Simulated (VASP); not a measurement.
# ZrTa2N4 (P2/m) in VASP: single point with PBE

Aim: the single point of ZrTa2N4 with PBE.

All numbers are computed with VASP 6.6.1; they aren't measurements. Logs are shortened: lines on timing, memory, paths and dates and some standing lists are left out, and cuts for length are marked.

### 1 The cell of the first run

It takes space group P2/m (No. 10, monoclinic). The conventional cell has a = 5.275 Å, b = 3.141 Å, c = 5.482 Å, α = 90.00°, β = 107.84°, γ = 90.00°. Zr (site symmetry 2/m) has 6 N at 2.24 to 2.27 Å within 3.0 Å. Ta (site symmetry 2/m) has 6 N at 2.12 to 2.19 Å within 2.8 Å. Ta (site symmetry 2/m) has 6 N at 2.12 to 2.15 Å within 2.8 Å. Within 3.2 Å of N (site symmetry m) lie 3 Ta at 2.12 Å and 1 Zr at 2.24 Å and 9 N at 2.83 to 3.14 Å. N (site symmetry m) has 3 Ta at 2.15 to 2.19 Å and 2 Zr at 2.27 Å within 2.8 Å.

The cell was generated, and may not be a known phase.

### 2 Single point, PBE

Input file INCAR:

```
PREC = Accurate
ENCUT = 600
EDIFF = 1E-6
ISMEAR = 0
SIGMA = 0.15
LREAL = F
LASPH = T
NELM = 120
ALGO = Normal
ISIF = 2
LWAVE = F
LCHARG = F
GGA = PE
NBANDS = 36
GGA_COMPAT = F
```

Input file KPOINTS:

```
Automatic mesh
0
Gamma
  3 4 2
```

Input file POSCAR:

```
ZrTa2N4
1.0
    5.2751186795      0.0000000000      0.0118132293
    0.0000000000      3.1414424763      0.0000000000
   -1.6911388088      0.0000000000      5.2147429322
Zr Ta N
1 2 4
Direct
    0.0000000000      0.0000000000      0.0000000000
    0.5000000000      0.0000000000      0.5000000000
    0.0000000000      0.5000000000      0.5000000000
    0.2300269446      0.0000000000      0.7174686789
    0.7434415063      0.5000000000      0.7387779147
    0.7699730554      0.0000000000      0.2825313211
    0.2565584937      0.5000000000      0.2612220853
```

Potentials or basis: VASP PAW PBE potentials, release 64 (Zr_sv, Ta_pv, N).

Command:

```sh
cat potpaw_PBE.64/Zr_sv/POTCAR potpaw_PBE.64/Ta_pv/POTCAR potpaw_PBE.64/N/POTCAR > POTCAR
mpirun -np 1 vasp_std > vasp.out
```

OUTCAR:

```text
PREC = Accurate
   ENCUT = 600
   EDIFF = 1E-6
   ISMEAR = 0
   LREAL = F
   LASPH = T
   NELM = 120
   ISIF = 2
   GGA = PE

 ion  position               nearest neighbor table
   1  0.000  0.000  0.000-   4 2.24   6 2.24   5 2.27   7 2.27   5 2.27   7 2.27   3 3.16   3 3.16
                             3 3.16   3 3.16   2 3.17   2 3.17
   2  0.500  0.000  0.500-   4 2.12   6 2.12   5 2.19   7 2.19   5 2.19   7 2.19   3 3.07   3 3.07
                             3 3.07   3 3.07   1 3.17   1 3.17
   3  0.000  0.500  0.500-   4 2.12   6 2.12   4 2.12   6 2.12   5 2.15   7 2.15   2 3.07   2 3.07
                             2 3.07   2 3.07   1 3.16   1 3.16   1 3.16   1 3.16
   4  0.230  0.000  0.717-   3 2.12   3 2.12   2 2.12   1 2.24
   5  0.743  0.500  0.739-   3 2.15   2 2.19   2 2.19   1 2.27   1 2.27
   6  0.770  0.000  0.283-   3 2.12   3 2.12   2 2.12   1 2.24
   7  0.257  0.500  0.261-   3 2.15   2 2.19   2 2.19   1 2.27   1 2.27

  LATTYP: Found a simple monoclinic cell.
 ALAT       =     5.2751319069
 B/A-ratio  =     0.5955192271
 C/A-ratio  =     1.0392359542
 COS(beta)  =    -0.3063524033

  Lattice vectors:

 A1 = (   5.2751186795,   0.0000000000,   0.0118132293)
 A2 = (   0.0000000000,   3.1414424763,   0.0000000000)
 A3 = (  -1.6911388088,   0.0000000000,   5.2147429322)

Analysis of symmetry for initial positions (statically):
=====================================================================
 Subroutine PRICEL returns:
 Original cell was already a primitive cell.

 Routine SETGRP: Setting up the symmetry group for a
 simple monoclinic supercell.

 Subroutine GETGRP returns: Found  4 space group operations
 (whereof  4 operations were pure point group operations)
 out of a pool of  4 trial point group operations.

The static configuration has the point symmetry C_2h.

Analysis of symmetry for dynamics (positions and initial velocities):
=====================================================================
 Subroutine PRICEL returns:
 Original cell was already a primitive cell.

 Routine SETGRP: Setting up the symmetry group for a
 simple monoclinic supercell.

 Subroutine GETGRP returns: Found  4 space group operations
 (whereof  4 operations were pure point group operations)
 out of a pool of  4 trial point group operations.

The dynamic configuration has the point symmetry C_2h.

 Subroutine INISYM returns: Found  4 space group operations
 (whereof  4 operations are pure point group operations),
 and found     1 'primitive' translations

----------------------------------------------------------------------------------------

                                     Primitive cell

  volume of cell :      86.4788

  direct lattice vectors                    reciprocal lattice vectors
     5.275118680  0.000000000  0.011813229     0.189431621  0.000000000  0.061432590
     0.000000000  3.141442476  0.000000000     0.000000000  0.318325103  0.000000000
    -1.691138809  0.000000000  5.214742932    -0.000429129  0.000000000  0.191624841

  length of vectors
     5.275131907  3.141442476  5.482106741     0.199143923  0.318325103  0.191625321

  position of ions in fractional coordinates (direct lattice)
     0.000000000  0.000000000  0.000000000
     0.500000000  0.000000000  0.500000000
     0.000000000  0.500000000  0.500000000
     0.230026945  0.000000000  0.717468679
     0.743441506  0.500000000  0.738777915
     0.769973055  0.000000000  0.282531321
     0.256558494  0.500000000  0.261222085

  ion indices of the primitive-cell ions
   primitive index   ion index
                 1           1
                 2           2
                 3           3
                 4           4
                 5           5
                 6           6
                 7           7

----------------------------------------------------------------------------------------

 KPOINTS: Automatic mesh

Automatic generation of k-mesh.
 Grid dimensions read from file:
 generate k-points for:    3    4    2

 Generating k-lattice:

  Cartesian coordinates                     Fractional coordinates (reciprocal lattice)
     0.063143874  0.000000000  0.020477530     0.333333333  0.000000000 -0.000000000
     0.000000000  0.079581276  0.000000000     0.000000000  0.250000000  0.000000000
    -0.000214565  0.000000000  0.095812420     0.000000000  0.000000000  0.500000000

  Length of vectors
     0.066381308  0.079581276  0.095812661

  Shift w.r.t. Gamma in fractional coordinates (k-lattice)
     0.000000000  0.000000000  0.000000000

 Subroutine IBZKPT returns following result:
 ===========================================

 Found     12 irreducible k-points:

 Following reciprocal coordinates:
            Coordinates               Weight
  0.000000  0.000000  0.000000      1.000000
  0.333333  0.000000  0.000000      2.000000
  0.000000  0.250000  0.000000      2.000000
  0.333333  0.250000  0.000000      4.000000
  0.000000  0.500000  0.000000      1.000000
  0.333333  0.500000  0.000000      2.000000
  0.000000  0.000000  0.500000      1.000000
  0.333333  0.000000  0.500000      2.000000
  0.000000  0.250000  0.500000      2.000000
  0.333333  0.250000  0.500000      4.000000
  0.000000  0.500000  0.500000      1.000000
  0.333333  0.500000  0.500000      2.000000
   k-points           NKPTS =     12   k-points in BZ     NKDIM =     12   number of bands    NBANDS=     36
   number of dos      NEDOS =    301   number of ions     NIONS =      7
   total plane-waves  NPLWV =  56448
   dimension x,y,z NGX =    42 NGY =   28 NGZ =   48
   dimension x,y,z NGXF=    84 NGYF=   56 NGZF=   96
   ions per type =               1   2   4
   NGX,Y,Z   is equivalent  to a cutoff of  13.24, 14.82, 14.56 a.u.
   NGXF,Y,Z  is equivalent  to a cutoff of  26.47, 29.64, 29.11 a.u.
 SYSTEM =  unknown system
   PREC   = accura    normal or accurate (medium, high low for compatibility)
   ISTART =      0    job   : 0-new  1-cont  2-samecut
   ICHARG =      2    charge: 1-file 2-atom 10-const
   ISPIN  =      1    spin polarized calculation?
   LNONCOLLINEAR =      F non collinear calculations
   LSORBIT =      F    spin-orbit coupling
   LASPH  =      T    aspherical Exc in radial PAW
   ENCUT  =  600.0 eV  44.10 Ry    6.64 a.u.  10.54  6.27 10.95*2*pi/ulx,y,z
   NELM   =    120;   NELMIN=  2; NELMDL= -5     # of ELM steps
   EDIFF  = 0.1E-05   stopping-criterion for ELM
   LREAL  =      F    real-space projection
   EDIFFG = 0.1E-04   stopping-criterion for IOM
   NSW    =      0    number of steps for IOM
   IBRION =     -1    ionic relax: 0-MD 1-quasi-New 2-CG
   NFREE  =      0    steps in history (QN), initial steepest desc. (CG)
   ISIF   =      2    stress and relaxation
   ISYM   =      2    0-nonsym 1-usesym 2-fastsym
   POTIM  = 0.5000    time-step for ionic-motion
   TEBEG  =    0.0;   TEEND  =   0.0 temperature during run
   PSTRESS=    0.0 pullay stress
   NELECT =      54.0000    total number of electrons
   NUPDOWN=      -1.0000    fix difference up-down
   EMIN   =  10.00;   EMAX   =-10.00  energy-range for DOS
   EFERMI =   0.00;   METHOD = LEGACY
   ISMEAR =     0;   SIGMA  =   0.15  broadening in eV -4-tet -1-fermi 0-gaus
   EFERMI_NEDOS =   21; number of points for ismear=-14 and -15
   IALGO  =     38    algorithm
   IMIX   =      4    mixing-type and parameters
     AMIX     =   0.40;   BMIX     =  1.00
     AMIX_MAG =   1.60;   BMIX_MAG =  1.00
  volume/ion in A,a.u.               =      12.35        83.37
  Fermi-wavevector in a.u.,A,eV,Ry     =   1.399274  2.644245 26.639785  1.957969
  Thomas-Fermi vector in A             =   2.522350
   LORBIT       =      0    0 simple, 1 ext, 2 COOP (PROOUT), +10 PAW based schemes
   GGA     = PE    functional components
   LHFCALC =     F    Hartree Fock is set to
   AEXX    =    0.0000 exact exchange contribution
   IVDW    =     0    specifies the selected vdW correction
   LEPSILON=     F    determine dielectric tensor
   LRPA    =     F    only Hartree local field effects (RPA)
 non-spin polarized calculation
 Gauss-broadening in eV      SIGMA  =   0.15
  energy-cutoff  :      600.00
  volume of cell :       86.48
 maximum number of plane-waves:      2903
 NGX is ok and might be reduce to    42
   NGX = 21   NGY = 13   NGZ = 21

 number of electron      53.9999999 magnetization

 Free energy of the ion-electron system (eV)
  ---------------------------------------------------
  ext. energy  EPLUGINS =         0.00000000
  ---------------------------------------------------
  free energy    TOTEN  =       -73.84050873 eV

  energy without entropy =      -73.80506838  energy(sigma->0) =      -73.82278856

 E-fermi :   7.2995     XC(G=0): -11.8182

 val. band max:        7.2858995995   @ k =   0.0000   0.0000   0.5000
 cond. band min:       7.3511216764   @ k =   0.3333   0.2500   0.5000
 fundamental gap:      0.0652220770
 Fermi energy:         7.2995029275

 k-point     1 :       0.0000    0.0000    0.0000
  band No.  band energies     occupation
      1     -42.2754      2.00000
      2     -28.8678      2.00000
      3     -28.4286      2.00000
      4     -28.3224      2.00000
      5     -28.2838      2.00000
      6     -28.1454      2.00000
[... 28 lines left out ...]
     35      10.9919      0.00000
     36      11.0534      0.00000

 k-point     2 :       0.3333    0.0000    0.0000
  band No.  band energies     occupation
      1     -42.2755      2.00000
      2     -28.7137      2.00000
      3     -28.3924      2.00000
      4     -28.3365      2.00000
      5     -28.2825      2.00000
      6     -28.2732      2.00000
[... 28 lines left out ...]
     35      11.0297      0.00000
     36      11.1678      0.00000
[... 349 lines left out ...]
     35      11.4623      0.00000
     36      13.3375      0.00000

 k-point    12 :       0.3333    0.5000    0.5000
  band No.  band energies     occupation
      1     -42.2105      2.00000
      2     -28.8240      2.00000
      3     -28.7527      2.00000
      4     -28.4095      2.00000
      5     -28.2819      2.00000
      6     -28.2775      2.00000
[... 28 lines left out ...]
     35      11.7579      0.00000
     36      11.9910      0.00000

------------------------ aborting loop because EDIFF is reached ----------------------------------------

  FORCE on cell =-STRESS in cart. coord.  units (eV):
  Direction    XX          YY          ZZ          XY          YZ          ZX
  --------------------------------------------------------------------------------------
  -------------------------------------------------------------------------------------
  Total        0.0055063      0.0555684      0.0608478      0.0000000      0.0000000     -0.1022859
  in kB        0.1020141      1.0295059      1.1273166      0.0000000      0.0000000     -1.8950324
  external PRESSURE =       0.7529456 kB  Pullay stress =       0.0000000 kB

 VOLUME and BASIS-vectors are now :
 -----------------------------------------------------------------------------
  energy-cutoff  :      600.00
  volume of cell :       86.48
      direct lattice vectors                 reciprocal lattice vectors
     5.275118680  0.000000000  0.011813229     0.189431621  0.000000000  0.061432590
     0.000000000  3.141442476  0.000000000     0.000000000  0.318325103  0.000000000
    -1.691138809  0.000000000  5.214742932    -0.000429129  0.000000000  0.191624841

 POSITION                                       TOTAL-FORCE (eV/Angst)
 -----------------------------------------------------------------------------------
      0.00000      0.00000      0.00000        -0.000000      0.000000      0.000000
      1.79199      0.00000      2.61328        -0.000000      0.000000      0.000000
     -0.84557      1.57072      2.60737        -0.000000      0.000000      0.000000
      0.00008      0.00000      3.74413        -0.051483      0.000000      0.035751
      2.67237      1.57072      3.86132        -0.013923      0.000000      0.055989
      3.58390      0.00000      1.48242         0.051483      0.000000     -0.035751
      0.91161      1.57072      1.36524         0.013923      0.000000     -0.055989
 -----------------------------------------------------------------------------------
    total drift:                               -0.000000     -0.000000      0.000000

  FREE ENERGIE OF THE ION-ELECTRON SYSTEM (eV)
  ---------------------------------------------------
  free  energy   TOTEN  =       -73.8405087340 eV

  energy  without entropy=      -73.8050683808  energy(sigma->0) =      -73.82278856
```

It took 92 s on 1 thread of Intel Xeon 8481C, shared host; peak memory 0.25 GiB.

What came out:

```yaml
Free_energy: -73.8405 eV
Pressure: 0.1 GPa
Largest_force: 0.063 eV/Å
Band_gap_on_the_k_mesh: zero (bands 27 and 28 overlap by 2.03 eV)
```

Forces on the atoms (eV/Å):
```
Zr   0.000  0.000  0.000
Ta   0.000  0.000  0.000
Ta   0.000  0.000  0.000
N   -0.051  0.000  0.036
N   -0.014  0.000  0.056
N    0.051  0.000 -0.036
N    0.014  0.000 -0.056
```

Stress tensor (GPa, compression positive):
```
 0.01  0.00 -0.19
 0.00  0.10  0.00
-0.19  0.00  0.11
```

Levels at points of the mesh, in eV from the Fermi level:
```tsv
k point	band 23	band 24	band 25	band 26	band 27	band 28	band 29	band 30	band 31	band 32
(0.00, 0.00, 0.00)	-2.89	-2.69	-1.91	-1.69	-1.56	-0.05	0.61	0.96	2.21	2.82
(0.00, 0.50, 0.00)	-4.51	-4.23	-3.26	-2.92	1.11	1.42	1.89	2.09	2.19	2.21
(0.00, 0.00, 0.50)	-4.28	-3.89	-2.08	-1.61	-0.46	-0.01	0.41	0.91	1.76	2.58
(0.00, 0.50, 0.50)	-4.50	-3.97	-3.49	-2.39	-0.39	0.75	1.31	1.51	2.93	3.04
```

Caveat: the k points lie up to 0.60 Å⁻¹ apart, too coarse for converged energies and pressures of a metal; spin-orbit coupling is left out, which moves the levels of the heavy elements.

The gap in the log of VASP goes by the Fermi energy; the results here count the filled bands.